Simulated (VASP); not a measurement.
# Cr (P6/mmm) in VASP: relaxation of cell and atoms with PBE

Aim: the relaxation of cell and atoms of Cr with PBE.

All numbers are computed with VASP 6.6.1; they aren't measurements. Logs are shortened: lines on timing, memory, paths and dates and some standing lists are left out, and cuts for length are marked.

### Step 1. The cell of the first run

Symmetry: P6/mmm, No. 191, hexagonal system. Conventional cell: a = 2.468 Å, b = 2.468 Å, c = 2.320 Å, α = 90.00°, β = 90.00°, γ = 120.00°. Within 3.1 Å of Cr (site symmetry 6/mmm) lie 8 Cr at 2.32 to 2.47 Å.

This isn't the form of Cr at room conditions, which is bcc.

### Step 2. Relaxation of cell and atoms, PBE, collinear spin, ferromagnetic start

File INCAR:

```
ALGO = Normal ; EDIFF = 1E-7
EDIFFG = -0.005 ; ENCUT = 500
GGA = PE ; GGA_COMPAT = False
IBRION = 2 ; ISIF = 3
ISMEAR = -1 ; ISPIN = 2
LASPH = True ; LCHARG = False
LMAXMIX = 4 ; LORBIT = 11
LREAL = False ; LWAVE = False
MAGMOM = 2 ; NELM = 200
NELMIN = 4 ; NSW = 60
PREC = Accurate ; SIGMA = 0.08
```

File KPOINTS:

```
k-points
0
Gamma
  18 18 16
```

File POSCAR:

```
Cr
1.0
    2.4676601230      0.0000000000      0.0000000000
   -1.2338300615      2.1370563545      0.0000000000
    0.0000000000      0.0000000000      2.3196005157
Cr
1
Direct
    0.0000000000      0.0000000000      0.0000000000
```

Potentials or basis: VASP PAW PBE potentials, release 64 (Cr_pv).

Started as:

```bash
$ cat potpaw_PBE.64/Cr_pv/POTCAR > POTCAR
$ mpirun -np 1 vasp_std > vasp.out
```

OUTCAR:

```text
EDIFF = 1E-7
   EDIFFG = -0.005
   ENCUT = 500
   GGA = PE
   IBRION = 2
   ISIF = 3
   ISMEAR = -1
   ISPIN = 2
   LASPH = True
   LORBIT = 11
   LREAL = False
   NELM = 200
   NELMIN = 4
   NSW = 60
   PREC = Accurate

 ion  position               nearest neighbor table
   1  0.000  0.000  0.000-

  LATTYP: Found a hexagonal cell.
 ALAT       =     2.4676601230
 C/A-ratio  =     0.9400000000

  Lattice vectors:

 A1 = (   2.4676601230,   0.0000000000,   0.0000000000)
 A2 = (  -1.2338300615,   2.1370563545,   0.0000000000)
 A3 = (   0.0000000000,   0.0000000000,   2.3196005157)

Analysis of symmetry for initial positions (statically):
=====================================================================
 Subroutine PRICEL returns:
 Original cell was already a primitive cell.

 Routine SETGRP: Setting up the symmetry group for a
 hexagonal supercell.

 Subroutine GETGRP returns: Found 24 space group operations
 (whereof 24 operations were pure point group operations)
 out of a pool of 24 trial point group operations.

The static configuration has the point symmetry D_6h.

Analysis of symmetry for dynamics (positions and initial velocities):
=====================================================================
 Subroutine PRICEL returns:
 Original cell was already a primitive cell.

 Routine SETGRP: Setting up the symmetry group for a
 hexagonal supercell.

 Subroutine GETGRP returns: Found 24 space group operations
 (whereof 24 operations were pure point group operations)
 out of a pool of 24 trial point group operations.

The dynamic configuration has the point symmetry D_6h.

Analysis of structural, dynamic, and magnetic symmetry:
=====================================================================
 Subroutine PRICEL returns:
 Original cell was already a primitive cell.

 Routine SETGRP: Setting up the symmetry group for a
 hexagonal supercell.

 Subroutine GETGRP returns: Found 24 space group operations
 (whereof 24 operations were pure point group operations)
 out of a pool of 24 trial point group operations.

The overall configuration has the point symmetry D_6h.

 Subroutine INISYM returns: Found 24 space group operations
 (whereof 24 operations are pure point group operations),
 and found     1 'primitive' translations

----------------------------------------------------------------------------------------

                                     Primitive cell

  volume of cell :      12.2325

  direct lattice vectors                    reciprocal lattice vectors
     2.467660123  0.000000000  0.000000000     0.405242193  0.233966689  0.000000000
    -1.233830061  2.137056354  0.000000000     0.000000000  0.467933378  0.000000000
     0.000000000  0.000000000  2.319600516     0.000000000  0.000000000  0.431108716

  length of vectors
     2.467660123  2.467660123  2.319600516     0.467933379  0.467933378  0.431108716

  position of ions in fractional coordinates (direct lattice)
     0.000000000  0.000000000  0.000000000

  ion indices of the primitive-cell ions
   primitive index   ion index
                 1           1

----------------------------------------------------------------------------------------

 KPOINTS: k-points

Automatic generation of k-mesh.
 Grid dimensions read from file:
 generate k-points for:   18   18   16

 Generating k-lattice:

  Cartesian coordinates                     Fractional coordinates (reciprocal lattice)
     0.022513455  0.012998149  0.000000000     0.055555556 -0.000000000  0.000000000
     0.000000000  0.025996299  0.000000000     0.000000000  0.055555556  0.000000000
     0.000000000  0.000000000  0.026944295     0.000000000  0.000000000  0.062500000

  Length of vectors
     0.025996299  0.025996299  0.026944295

  Shift w.r.t. Gamma in fractional coordinates (k-lattice)
     0.000000000  0.000000000  0.000000000

 Subroutine IBZKPT returns following result:
 ===========================================

 Found    333 irreducible k-points:

 Following reciprocal coordinates:
            Coordinates               Weight
  0.000000  0.000000  0.000000      1.000000
  0.055556 -0.000000  0.000000      6.000000
  0.111111 -0.000000  0.000000      6.000000
  0.166667  0.000000  0.000000      6.000000
  0.222222 -0.000000  0.000000      6.000000
  0.277778  0.000000  0.000000      6.000000
[... 16 lines left out ...]
  0.333333  0.111111  0.000000     12.000000
  0.388889  0.111111  0.000000     12.000000
 [... further k-points ...]
   k-points           NKPTS =    333   k-points in BZ     NKDIM =    333   number of bands    NBANDS=     11
   number of dos      NEDOS =    301   number of ions     NIONS =      1
   total plane-waves  NPLWV =   5832
   dimension x,y,z NGX =    18 NGY =   18 NGZ =   18
   dimension x,y,z NGXF=    36 NGYF=   36 NGZF=   36
   ions per type =               1
   NGX,Y,Z   is equivalent  to a cutoff of  12.13, 12.13, 12.90 a.u.
   NGXF,Y,Z  is equivalent  to a cutoff of  24.25, 24.25, 25.80 a.u.
 SYSTEM =  unknown system
   PREC   = accura    normal or accurate (medium, high low for compatibility)
   ISTART =      0    job   : 0-new  1-cont  2-samecut
   ICHARG =      2    charge: 1-file 2-atom 10-const
   ISPIN  =      2    spin polarized calculation?
   LNONCOLLINEAR =      F non collinear calculations
   LSORBIT =      F    spin-orbit coupling
   LASPH  =      T    aspherical Exc in radial PAW
   ENCUT  =  500.0 eV  36.75 Ry    6.06 a.u.   4.50  4.50  4.23*2*pi/ulx,y,z
   NELM   =    200;   NELMIN=  4; NELMDL= -5     # of ELM steps
   EDIFF  = 0.1E-06   stopping-criterion for ELM
   LREAL  =      F    real-space projection
   EDIFFG = -.5E-02   stopping-criterion for IOM
   NSW    =     60    number of steps for IOM
   IBRION =      2    ionic relax: 0-MD 1-quasi-New 2-CG
   NFREE  =      1    steps in history (QN), initial steepest desc. (CG)
   ISIF   =      3    stress and relaxation
   ISYM   =      2    0-nonsym 1-usesym 2-fastsym
   POTIM  = 0.5000    time-step for ionic-motion
   TEBEG  =    0.0;   TEEND  =   0.0 temperature during run
   PSTRESS=    0.0 pullay stress
   NELECT =      12.0000    total number of electrons
   NUPDOWN=      -1.0000    fix difference up-down
   EMIN   =  10.00;   EMAX   =-10.00  energy-range for DOS
   EFERMI =   0.00;   METHOD = LEGACY
   ISMEAR =    -1;   SIGMA  =   0.08  broadening in eV -4-tet -1-fermi 0-gaus
   EFERMI_NEDOS =   21; number of points for ismear=-14 and -15
   IALGO  =     38    algorithm
   IMIX   =      4    mixing-type and parameters
     AMIX     =   0.40;   BMIX     =  1.00
     AMIX_MAG =   1.60;   BMIX_MAG =  1.00
  volume/ion in A,a.u.               =      12.23        82.55
  Fermi-wavevector in a.u.,A,eV,Ry     =   1.626661  3.073944 36.001373  2.646026
  Thomas-Fermi vector in A             =   2.719584
   LORBIT       =     11    0 simple, 1 ext, 2 COOP (PROOUT), +10 PAW based schemes
   GGA     = PE    functional components
   LHFCALC =     F    Hartree Fock is set to
   AEXX    =    0.0000 exact exchange contribution
   IVDW    =     0    specifies the selected vdW correction
   LEPSILON=     F    determine dielectric tensor
   LRPA    =     F    only Hartree local field effects (RPA)
 conjugate gradient relaxation of ions
 spin polarized calculation
  energy-cutoff  :      500.00
  volume of cell :       12.23
 maximum number of plane-waves:       332
 NGX is ok and might be reduce to    18

--------------------------------------- Ionic step        1  -------------------------------------------

 number of electron      11.9999990 magnetization      -0.0018287

 number of electron      11.9999990 magnetization       0.0000068

 Free energy of the ion-electron system (eV)
  ---------------------------------------------------
  ext. energy  EPLUGINS =         0.00000000
  ---------------------------------------------------
  free energy    TOTEN  =        -8.76006214 eV

  energy without entropy =       -8.73205982  energy(sigma->0) =       -8.74606098

------------------------ aborting loop because EDIFF is reached ----------------------------------------

  FORCE on cell =-STRESS in cart. coord.  units (eV):
  Direction    XX          YY          ZZ          XY          YZ          ZX
  --------------------------------------------------------------------------------------
  -------------------------------------------------------------------------------------
  Total        0.5254179      0.5254179     -0.6954444     -0.0000000      0.0000000      0.0000000
  in kB       68.8178215     68.8178215    -91.0874315     -0.0000000      0.0000000      0.0000000
  external PRESSURE =      15.5160705 kB  Pullay stress =       0.0000000 kB
[... 24 lines left out ...]
 number of electron      12.0000006 magnetization       0.0000003

 number of electron      12.0000006 magnetization      -0.0000002

 E-fermi :   9.9719     XC(G=0): -13.1669

 val. band max:        9.9681444135   @ k =   0.3889   0.1111   0.2500
 cond. band min:       9.9765600040   @ k =   0.3889   0.0556   0.2500
 fundamental gap:      0.0084155906
 Fermi energy:         9.9718910883

 spin component 1

 k-point     1 :       0.0000    0.0000    0.0000
  band No.  band energies     occupation
      1     -32.6046      1.00000
      2     -32.6046      1.00000
      3     -32.3370      1.00000
      4       2.5077      1.00000
      5       6.7422      1.00000
      6       9.3955      0.99926
      7       9.3955      0.99926
      8      12.6352      0.00000
      9      12.6352      0.00000
     10      17.5187      0.00000
     11      28.6283      0.00000
[... 727 lines left out ...]
  FREE ENERGIE OF THE ION-ELECTRON SYSTEM (eV)
  ---------------------------------------------------
  free  energy   TOTEN  =        -8.7797600096 eV

  energy  without entropy=       -8.7478688680  energy(sigma->0) =       -8.76381444

[... ionic steps 4 to 7 ...]

--------------------------------------- Ionic step        8  -------------------------------------------

 number of electron      12.0000001 magnetization       0.0000001

 number of electron      12.0000001 magnetization      -0.0000001
[... 71 lines left out ...]
 number of electron      12.0000001 magnetization       0.0000001

 number of electron      12.0000001 magnetization      -0.0000002

 Free energy of the ion-electron system (eV)
  ---------------------------------------------------
  ext. energy  EPLUGINS =         0.00000000
  ---------------------------------------------------
  free energy    TOTEN  =        -8.78067205 eV

  energy without entropy =       -8.74896297  energy(sigma->0) =       -8.76481751

 E-fermi :  10.1429     XC(G=0): -13.2371

 val. band max:       10.1410928967   @ k =   0.3333   0.1111   0.3125
 cond. band min:      10.1448256216   @ k =   0.2222   0.2222   0.3750
 fundamental gap:      0.0037327250
 Fermi energy:        10.1428521146

 spin component 1

 k-point     1 :       0.0000    0.0000    0.0000
  band No.  band energies     occupation
      1     -32.4165      1.00000
      2     -32.4165      1.00000
      3     -32.1673      1.00000
      4       2.6275      1.00000
      5       6.8674      1.00000
      6       9.5563      0.99935
      7       9.5563      0.99935
      8      12.8320      0.00000
      9      12.8320      0.00000
     10      17.6919      0.00000
     11      28.9318      0.00000
[... 690 lines left out ...]
  FREE ENERGIE OF THE ION-ELECTRON SYSTEM (eV)
  ---------------------------------------------------
  free  energy   TOTEN  =        -8.7806720540 eV

  energy  without entropy=       -8.7489629657  energy(sigma->0) =       -8.76481751

 reached required accuracy - stopping structural energy minimisation

 total charge

# of ion       s       p       d       tot
------------------------------------------
    1        0.427   6.327   4.318  11.073

 magnetization (x)

# of ion       s       p       d       tot
------------------------------------------
    1        0.000  -0.000   0.000   0.000
```

Wall time 6.1 min (1 thread of Oxide Virtual Turin-like, shared host); peak memory 0.16 GiB.

Results:

```
Free energy                                           : -8.7807 eV
Relaxed volume                                        : 12.28 Å³/atom
Relaxed cell                                          : a = 2.516 Å, b = 2.516 Å, c = 2.240 Å, α = 90.00°, β = 90.00°, γ = 120.00°
Space group after relaxing (to 0.1 Å)                 : P6/mmm (No. 191)
Energy gained by relaxing                             : 20.6 meV/atom
Ionic steps                                           : 10
Pressure after relaxing                               : 0.0 GPa
Band gap on the k mesh                                : zero (filled and empty bands overlap)
Net moment                                            : 0.00 μB per cell
Valence electrons inside the program's atomic spheres : Cr 11.07
```

The path:
| step | energy change (eV) | largest force (eV/Å) | pressure (GPa) | volume (Å³) |
| --- | --- | --- | --- | --- |
| 1 | 0.0000 | 0.0000 | 1.55 | 12.23 |
| 2 | -0.0192 | 0.0000 | -2.57 | 12.43 |
| 3 | -0.0197 | 0.0000 | -2.07 | 12.40 |
| 4 | -0.0195 | 0.0000 | 2.40 | 12.14 |
| 5 | -0.0206 | 0.0000 | 0.04 | 12.27 |
| 6 | -0.0206 | 0.0000 | -0.02 | 12.28 |
| 7 | -0.0206 | 0.0000 | -0.04 | 12.28 |
| 8 | -0.0206 | 0.0000 | -0.07 | 12.28 |
| 9 | -0.0206 | 0.0000 | 0.02 | 12.27 |
| 10 | -0.0206 | 0.0000 | -0.01 | 12.28 |

Final structure:
```cif
data_structure
_symmetry_space_group_name_H-M 'P 1'
_symmetry_Int_Tables_number 1
_cell_length_a 2.5158
_cell_length_b 2.5158
_cell_length_c 2.2396
_cell_angle_alpha 90.000
_cell_angle_beta 90.000
_cell_angle_gamma 120.000
_cell_volume 12.28
loop_
_atom_site_label
_atom_site_type_symbol
_atom_site_fract_x
_atom_site_fract_y
_atom_site_fract_z
_atom_site_occupancy
Cr1 Cr 0.00000 0.00000 0.00000 1
```

Levels at points of the mesh, in eV from the Fermi level:
Spin up:
```csv
k point,band 2,band 3,band 4,band 5,band 6,band 7,band 8,band 9,band 10,band 11
"(0.00, 0.00, 0.00)",-42.56,-42.31,-7.52,-3.28,-0.59,-0.59,2.69,2.69,7.55,18.79
"(0.50, 0.00, 0.00)",-42.74,-42.23,-4.05,-2.59,0.10,1.19,2.38,2.56,7.53,8.24
"(0.00, 0.00, 0.50)",-42.42,-42.42,-2.87,-0.25,0.12,0.12,0.27,0.27,7.55,8.48
"(0.50, 0.00, 0.50)",-43.13,-42.58,-4.42,-2.20,-0.53,2.81,3.80,7.55,7.76,7.77
```
Spin down:
| k point | band 3 | band 4 | band 5 | band 6 | band 7 | band 8 | band 9 | band 10 |
| --- | --- | --- | --- | --- | --- | --- | --- | --- |
| (0.00, 0.00, 0.00) | -42.31 | -7.52 | -3.28 | -0.59 | -0.59 | 2.69 | 2.69 | 7.55 |
| (0.50, 0.00, 0.00) | -42.23 | -4.05 | -2.59 | 0.10 | 1.19 | 2.38 | 2.56 | 7.53 |
| (0.00, 0.00, 0.50) | -42.42 | -2.87 | -0.25 | 0.12 | 0.12 | 0.27 | 0.27 | 7.55 |
| (0.50, 0.00, 0.50) | -42.58 | -4.42 | -2.20 | -0.53 | 2.81 | 3.80 | 7.55 | 7.76 |

Caveat: the moments typed at the start vanished in this run.
